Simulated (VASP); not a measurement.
Input of a VASP 6.6.1 run:

INCAR

```
SYSTEM = CaZnBr4
  PREC = Accurate
  ENCUT = 500
  EDIFF = 1E-7
  ISMEAR = 0
  SIGMA = 0.02
  LREAL = .FALSE.
  LASPH = .TRUE.
  NELM = 120
  ALGO = Normal
  ISIF = 4
  LWAVE = .FALSE.
  LCHARG = .FALSE.
  GGA = PE
  IBRION = 2
  NSW = 50
  EDIFFG = -0.01
  GGA_COMPAT = .FALSE.
  NELMIN = 4
```

Contents of KPOINTS:

```
regular mesh
0
G
  4 4 8
  0 0 0
```

POSCAR

```
CaZnBr4
1.0
    4.5562361098     -4.5462572130      0.0000000000
    4.5562361098      4.5462572130      0.0000000000
    0.0000000000      0.0000000000      3.9690961861
Ca Zn Br
1 1 4
Direct
    0.5000000000      0.5000000000      0.5000000000
    0.0000000000      0.0000000000      0.0000000000
    0.8141430970      0.1858569030      0.5000000000
    0.2854808879      0.2854808879      0.0000000000
    0.7145191121      0.7145191121      0.0000000000
    0.1858569030      0.8141430970      0.5000000000
```

Potentials or basis: VASP PAW PBE potentials, release 64 (Ca_sv, Zn, Br).

Run with:

```sh
$ cat potpaw_PBE.64/Ca_sv/POTCAR potpaw_PBE.64/Zn/POTCAR potpaw_PBE.64/Br/POTCAR > POTCAR
$ mpirun -np 1 vasp_std > vasp.out
```

Question: What does it give for the band gap on the k mesh?

Answer: 2.27 eV.

Step by step:
| step | energy change (eV) | largest force (eV/Å) | pressure (GPa) | volume (Å³) |
| --- | --- | --- | --- | --- |
| 1 | 0.0000 | 0.0980 | 3.68 | 164.43 |
| 2 | -0.0012 | 0.0583 | 3.64 | 164.43 |
| 3 | -0.0017 | 0.0253 | 3.58 | 164.43 |
| 4 | -0.0017 | 0.0265 | 3.59 | 164.43 |
| 5 | -0.0019 | 0.0139 | 3.58 | 164.43 |
| 6 | -0.0020 | 0.0047 | 3.58 | 164.43 |

A k mesh can miss the band edges.

The PBE cell relaxation behind this (6 atoms in its input) needed 8 min (wall time) on one MPI rank of AMD EPYC 9755. The host was shared with other jobs, which can slow a run.
